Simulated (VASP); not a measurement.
AgI: single point with LDA

Crystal: AgI.

```
I Ag
1.0
     4.68002    0.00000    0.00000
    -2.34001    4.05302    0.00000
     0.00000    0.00000    7.66749
I Ag
2 2
Direct
  0.33333 0.66667 0.50000
  0.66667 0.33333 0.00000
  0.33333 0.66667 0.13000
  0.66667 0.33333 0.63000
```

- Program: VASP 6.6.1
- Task: single point
- Functional: LDA
- Potentials or basis: VASP PAW LDA potentials, release 64 (I, Ag)
- Cutoff: 500 eV
- k mesh: 7 × 7 × 4
- Occupations: fermi-dirac, width 0.05 eV
- Spin: no spin polarisation
- Dipole correction: no
- Further INCAR settings: ALGO = Normal; EDIFF = 1e-06; NBANDS = 26

```yaml
Pressure: -3.8 GPa
Largest_force: 0.059 eV/Å
Band_gap_on_the_k_mesh: 1.12 eV
```

Forces in eV/Å, atoms in the order of the input:
```
I    0.000  0.000  0.059
I    0.000  0.000  0.059
Ag   0.000  0.000 -0.059
Ag   0.000  0.000 -0.059
```

Stress tensor (GPa, compression positive):
```
-3.82  0.00  0.00
 0.00 -3.82  0.00
 0.00  0.00 -3.66
```

Levels at points of the mesh, in eV from the valence-band top:
```tsv
k point	band 16	band 17	band 18	band 19	band 20	band 21
(0.00, 0.00, 0.00)	-0.03	0.00	0.00	1.12	2.54	5.73
(0.00, 0.00, 0.50)	-0.35	-0.35	-0.35	2.47	2.47	5.49
```

Wall time 98 s on 1 thread of Intel Xeon 8259CL (shared host), peak memory 0.25 GiB.

Caveat: the cell stands under tension; spin-orbit coupling is left out, which moves the levels of the heavy elements.
